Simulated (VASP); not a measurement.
GdN: single point with PBE

Crystal: GdN.

```
Gd N
1.0
     0.00000    2.49950    2.49950
     2.49950    0.00000    2.49950
     4.99900    4.99900    0.00000
Gd N
2 2
Cartesian
  0.0000 0.0000 0.0000
  2.4995 2.4995 0.0000
  2.4995 2.4995 2.4995
  4.9990 4.9990 2.4995
```

```
Program             : VASP 6.6.1
Task                : single point
Functional          : PBE
Potentials or basis : VASP PAW PBE potentials, release 64 (Gd, N)
Cutoff              : 800 eV
k mesh              : 7 × 7 × 4
Occupations         : gaussian, width 0.03 eV
Spin                : no spin polarisation
```

| Item | Value |
| --- | --- |
| Pressure | -7.0 GPa |
| Band gap on the k mesh | zero (bands 23 and 24 overlap by 0.15 eV) |

Levels at points of the mesh, in eV from the Fermi level:
```tsv
k point	band 21	band 22	band 23	band 24	band 25	band 26
(0.00, 0.00, 0.00)	-0.07	-0.01	0.07	0.08	0.10	0.15
(0.00, 0.00, 0.50)	-0.08	-0.01	0.01	0.07	0.28	0.25
```

Wall time 27 min on 4 MPI ranks on AMD EPYC 9R45 96-Core Processor (Zen 5) (shared host), peak memory 0.84 GiB a rank.

Caveat: the cell stands under tension; spin-orbit coupling is left out, which moves the levels of the heavy elements; the run has no spin polarisation; semilocal functionals describe open f shells poorly, which spoils levels, moments and volumes. Spin polarisation is off, so any magnetic state and its effect on volume and gap are missing.
